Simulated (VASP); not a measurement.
# SrTiO3 (Pm-3m) in VASP: phonons with r2SCAN

Aim: the phonons of SrTiO3 with r2SCAN.

Everything below comes from runs of VASP 6.6.1. Logs are shortened: lines on timing, memory, paths and dates and some standing lists are left out, and cuts for length are marked.

## Step 1: The cell of the first run

Symmetry: Pm-3m, No. 221, cubic system. The conventional cell has a = 3.908 Å, b = 3.908 Å, c = 3.908 Å, α = 90.00°, β = 90.00°, γ = 90.00°. Within 3.6 Å of Sr (site symmetry m-3m) lie 12 O at 2.76 Å and 8 Ti at 3.38 Å. Ti (site symmetry m-3m) has 6 O at 1.95 Å within 2.6 Å. O (site symmetry 4/mmm) has 2 Ti at 1.95 Å within 2.6 Å.

## Step 2: Phonons, r2SCAN

Input file INCAR:

```
SYSTEM = SrTiO3
PREC = Accurate
ENCUT = 520
EDIFF = 1E-8
ISMEAR = 0
SIGMA = 0.01
LREAL = .False.
LASPH = .True.
NELM = 80
ALGO = Normal
ISIF = 2
LWAVE = .False.
LCHARG = .False.
METAGGA = R2SCAN
LMIXTAU = .True.
IBRION = 6
NFREE = 2
POTIM = 0.015
NSW = 1
```

Input file KPOINTS:

```
Automatic mesh
0
Gamma
  8 8 8
  0 0 0
```

Input file POSCAR:

```
SrTiO3
1.0
    3.9075129629      0.0000000000      0.0000000000
    0.0000000000      3.9075129629      0.0000000000
    0.0000000000      0.0000000000      3.9075129629
Sr Ti O
1 1 3
Direct
    0.0000000000      0.0000000000      0.0000000000
    0.5000000000      0.5000000000      0.5000000000
    0.5000000000      0.0000000000      0.5000000000
    0.5000000000      0.5000000000      0.0000000000
    0.0000000000      0.5000000000      0.5000000000
```

Potentials or basis: VASP PAW PBE potentials, release 64 (Sr_sv, Ti_sv, O).

The run is started by

```bash
$ cat potpaw_PBE.64/Sr_sv/POTCAR potpaw_PBE.64/Ti_sv/POTCAR potpaw_PBE.64/O/POTCAR > POTCAR
$ mpirun -np 1 vasp_std > vasp.out
```

OUTCAR:

```text
SYSTEM = SrTiO3
   PREC = Accurate
   ENCUT = 520
   EDIFF = 1E-8
   ISMEAR = 0
   LREAL = .False.
   LASPH = .True.
   NELM = 80
   ISIF = 2
   METAGGA = R2SCAN
   IBRION = 6
   NFREE = 2
   POTIM = 0.015
   NSW = 1

 ion  position               nearest neighbor table
   1  0.000  0.000  0.000-   3 2.76   4 2.76   5 2.76   3 2.76   5 2.76   4 2.76   5 2.76   5 2.76
                             3 2.76   4 2.76   3 2.76   4 2.76   2 3.38   2 3.38   2 3.38   2 3.38
   2  0.500  0.500  0.500-   3 1.95   4 1.95   5 1.95   4 1.95   3 1.95   5 1.95   1 3.38   1 3.38
                             1 3.38   1 3.38   1 3.38   1 3.38   1 3.38   1 3.38
   3  0.500  0.000  0.500-   2 1.95   2 1.95   1 2.76   1 2.76   1 2.76   1 2.76
   4  0.500  0.500  0.000-   2 1.95   2 1.95   1 2.76   1 2.76   1 2.76   1 2.76
   5  0.000  0.500  0.500-   2 1.95   2 1.95   1 2.76   1 2.76   1 2.76   1 2.76

  LATTYP: Found a simple cubic cell.
 ALAT       =     3.9075129629

  Lattice vectors:

 A1 = (   3.9075129629,   0.0000000000,   0.0000000000)
 A2 = (   0.0000000000,   3.9075129629,   0.0000000000)
 A3 = (   0.0000000000,   0.0000000000,   3.9075129629)

Analysis of symmetry for initial positions (statically):
=====================================================================
 Subroutine PRICEL returns:
 Original cell was already a primitive cell.

 Routine SETGRP: Setting up the symmetry group for a
 simple cubic supercell.

 Subroutine GETGRP returns: Found 48 space group operations
 (whereof 48 operations were pure point group operations)
 out of a pool of 48 trial point group operations.

The static configuration has the point symmetry O_h .

Analysis of symmetry for dynamics (positions and initial velocities):
=====================================================================
 Subroutine PRICEL returns:
 Original cell was already a primitive cell.

 Routine SETGRP: Setting up the symmetry group for a
 simple cubic supercell.

 Subroutine GETGRP returns: Found 48 space group operations
 (whereof 48 operations were pure point group operations)
 out of a pool of 48 trial point group operations.

The dynamic configuration has the point symmetry O_h .

 Subroutine INISYM returns: Found 48 space group operations
 (whereof 48 operations are pure point group operations),
 and found     1 'primitive' translations

----------------------------------------------------------------------------------------

                                     Primitive cell

  volume of cell :      59.6625

  direct lattice vectors                    reciprocal lattice vectors
     3.907512963  0.000000000  0.000000000     0.255917257  0.000000000  0.000000000
     0.000000000  3.907512963  0.000000000     0.000000000  0.255917257  0.000000000
     0.000000000  0.000000000  3.907512963     0.000000000  0.000000000  0.255917257

  length of vectors
     3.907512963  3.907512963  3.907512963     0.255917257  0.255917257  0.255917257

  position of ions in fractional coordinates (direct lattice)
     0.000000000  0.000000000  0.000000000
     0.500000000  0.500000000  0.500000000
     0.500000000  0.000000000  0.500000000
     0.500000000  0.500000000  0.000000000
     0.000000000  0.500000000  0.500000000

  ion indices of the primitive-cell ions
   primitive index   ion index
                 1           1
                 2           2
                 3           3
                 4           4
                 5           5

----------------------------------------------------------------------------------------

 KPOINTS: Automatic mesh

Automatic generation of k-mesh.
 Grid dimensions read from file:
 generate k-points for:    8    8    8

 Generating k-lattice:
[... 65 lines left out ...]
   NSW    =     97    number of steps for IOM
   IBRION =      6    ionic relax: 0-MD 1-quasi-New 2-CG
   NFREE  =      2    steps in history (QN), initial steepest desc. (CG)
   ISIF   =      2    stress and relaxation
   ISYM   =      2    0-nonsym 1-usesym 2-fastsym
   POTIM  = 0.0150    time-step for ionic-motion
   TEBEG  =    0.0;   TEEND  =   0.0 temperature during run
   PSTRESS=    0.0 pullay stress
   NELECT =      40.0000    total number of electrons
   NUPDOWN=      -1.0000    fix difference up-down
   EMIN   =  10.00;   EMAX   =-10.00  energy-range for DOS
   EFERMI =   0.00;   METHOD = LEGACY
   ISMEAR =     0;   SIGMA  =   0.01  broadening in eV -4-tet -1-fermi 0-gaus
   EFERMI_NEDOS =   21; number of points for ismear=-14 and -15
   IALGO  =     38    algorithm
   IMIX   =      4    mixing-type and parameters
     AMIX     =   0.40;   BMIX     =  1.00
     AMIX_MAG =   1.60;   BMIX_MAG =  1.00
  volume/ion in A,a.u.               =      11.93        80.52
  Fermi-wavevector in a.u.,A,eV,Ry     =   1.432829  2.707654 27.932751  2.052999
  Thomas-Fermi vector in A             =   2.552414
   LORBIT       =      0    0 simple, 1 ext, 2 COOP (PROOUT), +10 PAW based schemes
   METAGGA = R2SCAN    functional components
   LHFCALC =     F    Hartree Fock is set to
   AEXX    =    0.0000 exact exchange contribution
   IVDW    =     0    specifies the selected vdW correction
   LEPSILON=     F    determine dielectric tensor
   LRPA    =     F    only Hartree local field effects (RPA)
 finite differences with symmetry
 non-spin polarized calculation
 Gauss-broadening in eV      SIGMA  =   0.01
  energy-cutoff  :      520.00
  volume of cell :       59.66
 maximum number of plane-waves:      1640
 NGX is ok and might be reduce to    30

--------------------------------------- Ionic step        1  -------------------------------------------

 number of electron      40.0000003 magnetization

 Free energy of the ion-electron system (eV)
  ---------------------------------------------------
  ext. energy  EPLUGINS =         0.00000000
  ---------------------------------------------------
  free energy    TOTEN  =       -63.32979220 eV

  energy without entropy =      -63.32979220  energy(sigma->0) =      -63.32979220

------------------------ aborting loop because EDIFF is reached ----------------------------------------

  FORCE on cell =-STRESS in cart. coord.  units (eV):
  Direction    XX          YY          ZZ          XY          YZ          ZX
  --------------------------------------------------------------------------------------
  -------------------------------------------------------------------------------------
  Total        0.3120776      0.3120776      0.3120776     -0.0000000      0.0000000      0.0000000
  in kB        8.3805374      8.3805374      8.3805374     -0.0000000      0.0000000      0.0000000
  external PRESSURE =       8.3805374 kB  Pullay stress =       0.0000000 kB
[... 299 lines left out ...]
--------------------------------------- Ionic step        9  -------------------------------------------

 number of electron      40.0000003 magnetization

 Free energy of the ion-electron system (eV)
  ---------------------------------------------------
  ext. energy  EPLUGINS =         0.00000000
  ---------------------------------------------------
  free energy    TOTEN  =       -63.32840242 eV

  energy without entropy =      -63.32840242  energy(sigma->0) =      -63.32840242

 E-fermi :   3.9974     XC(G=0): -11.9234

 val. band max:        3.8335977453   @ k =   0.5000   0.5000   0.5000
 cond. band min:       6.1065972112   @ k =   0.0000   0.0000   0.0000
 fundamental gap:      2.2729994659
 Fermi energy:         3.9974438048

 k-point     1 :       0.0000    0.0000    0.0000
  band No.  band energies     occupation
      1     -54.8465      2.00000
      2     -30.0443      2.00000
      3     -30.0423      2.00000
      4     -30.0423      2.00000
      5     -30.0421      2.00000
      6     -14.5780      2.00000
[... 637 lines left out ...]
     23       8.4005      0.00000
     24       9.9456      0.00000

 [... further k-points ...]
[... 5 lines left out ...]
  --------------------------------------------------------------------------------------
  -------------------------------------------------------------------------------------
  Total        0.3166033      0.3300739      0.3166033      0.0000000      0.0000000      0.0000000
  in kB        8.5020718      8.8638123      8.5020718      0.0000000      0.0000000      0.0000000
  external PRESSURE =       8.6226519 kB  Pullay stress =       0.0000000 kB
[... 20 lines left out ...]
  FREE ENERGIE OF THE ION-ELECTRON SYSTEM (eV)
  ---------------------------------------------------
  free  energy   TOTEN  =       -63.3284024169 eV

  energy  without entropy=      -63.3284024169  energy(sigma->0) =      -63.32840242

 INTERNAL STRAIN TENSORS FROM DISPLACED ATOMS
 ============================================

 INTERNAL STRAIN TENSOR FOR ION    1 for displacements in x,y,z  (eV/Angst):
          X           Y           Z          XY          YZ          ZX
  --------------------------------------------------------------------------------
  x     0.00000     0.00000     0.00000     0.00000     0.00000     0.00000
  y     0.00000     0.00000     0.00000     0.00000     0.00000     0.00000
  z     0.00000     0.00000     0.00000     0.00000     0.00000     0.00000

 INTERNAL STRAIN TENSOR FOR ION    5 for displacements in x,y,z  (eV/Angst):
          X           Y           Z          XY          YZ          ZX
  --------------------------------------------------------------------------------
  x     0.00000     0.00000     0.00000     0.00000     0.00000     0.00000
  y     0.00000     0.00000     0.00000     0.00000     0.00000     0.00000
  z     0.00000     0.00000     0.00000     0.00000     0.00000     0.00000

 Eigenvectors and eigenvalues of the dynamical matrix
 ----------------------------------------------------

   1 f  =   16.417966 THz   103.157122 2PiTHz  547.644391 cm-1    67.899220 meV
             X         Y         Z           dx          dy          dz
      0.000000  0.000000  0.000000    -0.008402   -0.030615   -0.000000
      1.953756  1.953756  1.953756     0.007023    0.025588    0.000000
      1.953756  0.000000  1.953756    -0.103994    0.800755   -0.000000
      1.953756  1.953756  0.000000    -0.103994   -0.378915    0.000000
      0.000000  1.953756  1.953756     0.219768   -0.378915   -0.000000
[... 105 lines left out ...]
  15 f/i=    0.315571 THz     1.982794 2PiTHz   10.526331 cm-1     1.305098 meV
             X         Y         Z           dx          dy          dz
      0.000000  0.000000  0.000000     0.561503   -0.340982   -0.038448
      1.953756  1.953756  1.953756     0.360626   -0.218996   -0.024693
      1.953756  0.000000  1.953756     0.309197   -0.183738   -0.021172
      1.953756  1.953756  0.000000     0.309197   -0.187765   -0.020717
      0.000000  1.953756  1.953756     0.302565   -0.187765   -0.021172

 ELASTIC MODULI CONTR FROM IONIC RELAXATION (kBar)
 Direction    XX          YY          ZZ          XY          YZ          ZX
 --------------------------------------------------------------------------------
 XX           0.0000      0.0000      0.0000      0.0000      0.0000      0.0000
 YY           0.0000      0.0000      0.0000      0.0000      0.0000      0.0000
 ZZ           0.0000      0.0000      0.0000      0.0000      0.0000      0.0000
 XY           0.0000      0.0000      0.0000      0.0000      0.0000      0.0000
 YZ           0.0000      0.0000      0.0000      0.0000      0.0000      0.0000
 ZX           0.0000      0.0000      0.0000      0.0000      0.0000      0.0000
 --------------------------------------------------------------------------------
```

It took 69 min on 1 thread of Oxide Virtual Turin-like, shared host; peak memory 0.37 GiB.

Results:

- Highest phonon frequency at Γ, LO-TO splitting left out: 548 cm⁻¹

Phonon frequencies in cm⁻¹ (negative: imaginary):
```tsv
q point	frequencies
(0.000, 0.000, 0.000)	-11 -11 -11 60 60 60 173 173 173 250 250 250 548 548 548
```

Caveat: some modes are imaginary; the PAW data sets were made with another functional, which shifts forces and pressure a little.
